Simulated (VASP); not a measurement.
A run of VASP 6.6.1:

INCAR

```
PREC     = Accurate       # precision mode
ENCUT    = 520            # plane-wave cutoff, eV
EDIFF    = 1E-6           # SCF threshold, eV
ISMEAR   = -1             # smearing method
SIGMA    = 0.01           # smearing width, eV
LREAL    = Auto         
LASPH    = T              # aspherical terms in the spheres
NELM     = 120            # most SCF steps
ALGO     = Normal         # electronic algorithm
ISIF     = 2              # what is computed and relaxed
LWAVE    = F              # write WAVECAR
LCHARG   = F              # write CHGCAR
GGA      = PE             # functional
NELECT   = 130.0        
NBANDS   = 87             # bands
GGA_COMPAT= F
```

KPOINTS

```
regular mesh
0
Gamma
  1 1 1
```

The input POSCAR:

```
ZrSi15C15
1.0
    6.1879230300      0.0000000600      0.0000000000
   -3.0939615600      5.3588985100      0.0000000000
    0.0000000000      0.0000000000     10.1287833600
Si Zr C
15 1 15
Direct
    0.3351141426      0.1700830830      0.9412003062
   -0.0013944311     -0.0034682500      0.7217742487
   -0.0002071308     -0.0011162742      0.1848980212
    0.3350446449      0.6693998726      0.9387276499
    0.1793967478      0.8265575437      0.4282698964
    0.0048623258      0.5087308511      0.6913732628
    0.0003210941      0.4945749570      0.1877900763
    0.8356419437      0.1700771060      0.9411993189
    0.6714472818      0.3422072570      0.4330873555
    0.5014103352      0.0021340150      0.6884618569
    0.5020780128      0.0034609668      0.1854248367
    0.8320795454      0.6634669314      0.9444341596
    0.6479203976      0.8266209843      0.4282819413
    0.5045782482      0.5087433480      0.6913747437
    0.4949612652      0.4945986503      0.1877935318
    0.1450964032      0.2894326116      0.4608184255
    0.3340990194      0.1706524164      0.7444065819
    0.1619312192      0.3231542801      0.2434752440
   -0.0003032071     -0.0012900039     -0.0044288636
    0.3367721650      0.6728406916      0.7472331800
    0.1680019982      0.8314516466      0.2430079618
   -0.0047891291      0.5160226481      0.5001381528
    0.0021887168      0.5014353220     -0.0014806319
    0.8372362582      0.1706464394      0.7444264264
    0.6678600127      0.3350440313      0.2463100366
    0.5075488830      0.0144553903      0.5000629217
    0.5025949874      0.0045188335     -0.0052750659
    0.8323504431      0.6639983839      0.7544959477
    0.6641696827      0.8314841104      0.2430097389
    0.5215459638      0.5160831024      0.5001309456
    0.4999397608      0.5014405414     -0.0014870493
```

Potentials or basis: VASP PAW PBE potentials, release 64 (Si, Zr_sv, C).

Launch:

```sh
$ cat potpaw_PBE.64/Si/POTCAR potpaw_PBE.64/Zr_sv/POTCAR potpaw_PBE.64/C/POTCAR > POTCAR
$ mpirun -np 1 vasp_gam > vasp.out
```

Hardware: 1 thread of Intel Xeon 8259CL, with other jobs on the host.

Q: How long does it take, and how much memory?

A: Wall time 2.6 min on 1 thread of Intel Xeon 8259CL, on a shared host, peak memory 0.41 GiB. Counts: scf iterations 16, k points 1.
